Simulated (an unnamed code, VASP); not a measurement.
## One calculation of Ga3PN2, two programs

```
CELL_PARAMETERS angstrom
2.86657 1.65501 3.95364
-2.86657 1.65501 3.95364
0.00000 -3.31003 3.95364
ATOMIC_POSITIONS crystal
Ga 0.00000 0.50000 0.00000
Ga 0.50000 0.00000 0.00000
Ga 0.00000 0.00000 0.50000
P 0.00000 0.00000 0.00000
N 0.74411 0.74411 0.74411
N 0.25589 0.25589 0.25589
```

Change from the starting cell: species swapped into the Tb2Al3Pt type (R-3m, No. 166).

Alike in both runs: functional PBE; k mesh 12 × 12 × 12; occupations gaussian, width 0.1 eV; no spin polarisation.

The unnamed code relaxed the structure, and its values are those at the end. VASP's run is a single point on that final structure, the one shown.

|  | VASP | unnamed code |
| --- | --- | --- |
| version | VASP 6.6.1 | unnamed code |
| potentials or method | VASP PAW PBE potentials, release 64 (Ga_d, P, N) | scalar-relativistic, plane waves, PAW |
| plane-wave cutoff (eV) | 520 | 420 |
| valence electrons in the cell | 54 | 54 |

|  | VASP | unnamed code | unnamed code less VASP |
| --- | --- | --- | --- |
| gap on the k mesh at the Fermi level (eV) | none | none | - |
| pressure (GPa) | 0.1 | 0.0 | -0.13 |
| rms of the force components (eV/Å) | 0.013 | 0.000 | -0.0128 |

A gap of «none» marks a metal or a gap that the smearing closes.

Time and hardware:

- unnamed code: 69 s of wall time on 1 thread of an AMD EPYC 7R43 (Zen 3), started by `dft run input.yaml --threads 1 --pin off --max-ram 2560MiB --backend cpu --events-out ev --progress --plain --runs-dir out`.

Each time is that of a single run on a host shared with other jobs, which can slow it. The unnamed code's time covers its whole relaxation, of 2 steps. The unnamed code was a development build.
